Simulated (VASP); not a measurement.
Here is a VASP 6.6.1 calculation.

Contents of INCAR:

```
PREC = Accurate
ENCUT = 520
EDIFF = 1E-6
ISMEAR = -1
SIGMA = 0.03
LREAL = False
LASPH = True
NELM = 100
ALGO = Normal
ISIF = 2
LWAVE = False
LCHARG = False
GGA = PE
NBANDS = 10
```

The input KPOINTS:

```
Automatic mesh
0
Gamma
  11 11 11
```

Contents of POSCAR:

```
Rb
1.0
    0.0000000000      3.6459069187      3.6459069187
    3.6459069187      0.0000000000      3.6459069187
    3.6459069187      3.6459069187      0.0000000000
Rb
1
Direct
    0.0000000000      0.0000000000      0.0000000000
```

Potentials or basis: VASP PAW PBE potentials, release 64 (Rb_sv).

The run is started by

```sh
$ cat potpaw_PBE.64/Rb_sv/POTCAR > POTCAR
$ mpirun -np 1 vasp_std > vasp.out
```

Question: What does it give for the pressure?

Answer: -0.1 GPa.

Question: Estimate the band gap on the k mesh.

Answer: Zero (an odd number of electrons rules out a gap without spin polarisation).

Time and hardware: the PBE single point behind this took 27 s on one MPI rank of Intel Xeon Platinum 8488C (Sapphire Rapids). The host was shared, so the time is rough.
